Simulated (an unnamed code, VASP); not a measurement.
# Two plane-wave programs on Hf2N

Contents of INCAR:

```
SYSTEM = Hf2N
PREC = Accurate
ENCUT = 520
EDIFF = 1E-7
ISMEAR = 0
SIGMA = 0.15
LREAL = .FALSE.
LASPH = .TRUE.
NELM = 80
ALGO = Normal
ISIF = 2
LWAVE = .FALSE.
LCHARG = .TRUE.
GGA = PS
LELF = .TRUE.
LVHAR = .TRUE.
NBANDS = 34
```

Contents of KPOINTS:

```
Automatic mesh
0
G
  10 10 14
  0 0 0
```

POSCAR

```
Hf2N
1.0
    5.2955389246      0.0000000000      0.0000000000
    0.0000000000      5.2955389246      0.0000000000
    0.0000000000      0.0000000000      3.2274489833
Hf N
4 2
Direct
    0.3154926169      0.2754339869      0.0000000000
    0.6845073831      0.7245660131      0.0000000000
    0.8154926169      0.2245660131      0.5000000000
    0.1845073831      0.7754339869      0.5000000000
    0.0000000000      0.0000000000      0.0000000000
    0.5000000000      0.5000000000      0.5000000000
```

Input for the unnamed code:

```yaml
crystal:
  lattice:
    - [5.2955389246, 0.0, 0.0]
    - [0.0, 5.2955389246, 0.0]
    - [0.0, 0.0, 3.2274489833]
  atoms:
    - { symbol: Hf, position: [0.3154926169, 0.2754339869, 0.0] }
    - { symbol: Hf, position: [0.6845073831, 0.7245660131, 0.0] }
    - { symbol: Hf, position: [0.8154926169, 0.2245660131, 0.5] }
    - { symbol: Hf, position: [0.1845073831, 0.7754339869, 0.5] }
    - { symbol: "N", position: [0.0, 0.0, 0.0] }
    - { symbol: "N", position: [0.5, 0.5, 0.5] }
basis:
  ecutwfc: 420
kpoints:
  mp_grid: { grid: [10, 10, 14] }
hamiltonian:
  xc: pbesol
scf:
  occupations: { method: gaussian, width: 0.15 }
output:
  forces: true
  stress: true
  eigenvalues: true
```

Change from the starting cell: mode 4 (21.0 1/cm) frozen in, largest displacement +0.150 Å.

Alike in both runs: task single point; functional PBEsol; k mesh 10 × 10 × 14; occupations gaussian, width 0.15 eV; no spin polarisation.

|  | VASP | unnamed code |
| --- | --- | --- |
| version | VASP 6.6.1 | unnamed code |
| potentials or method | VASP PAW PBE potentials, release 64 (Hf_pv, N) | scalar-relativistic, plane waves, PAW |
| plane-wave cutoff (eV) | 520 | 420 |
| valence electrons in the cell | 50 | 114 |

|  | VASP | unnamed code | unnamed code less VASP |
| --- | --- | --- | --- |
| gap on the k mesh at the Fermi level (eV) | none | none | - |
| pressure (GPa) | -1.4 | -0.4 | +0.99 |
| traceless stress, the component that is largest in VASP (GPa) | 4.36 | 4.30 | -0.057 |
| rms of the force components (eV/Å) | 0.069 | 0.063 | -0.0059 |

VASP's potentials were made for PBE, not for PBEsol. Atom by atom the forces differ by 0.006 eV/Å (rms over components). A gap of «none» marks a metal or a gap that the smearing closes. The functional is the same, so the differences come from potentials, cutoffs and numerics. VASP's potentials hold 50 valence electrons a cell and the unnamed code's 114, so a difference there can come from the potentials and not from the codes.

Spin-orbit coupling is off throughout.

How long it took:

- unnamed code: 27 s of wall time on 2 threads of an Intel Xeon Platinum 8488C (Sapphire Rapids), started by `dft run input.yaml --threads 2 --pin off --max-ram 5120MiB --backend cpu --events-out ev --progress --plain --runs-dir out`.

Each time is that of a single run on a shared host, so it is rough. A run may also have computed things that aren't shown. The unnamed code was a development build.
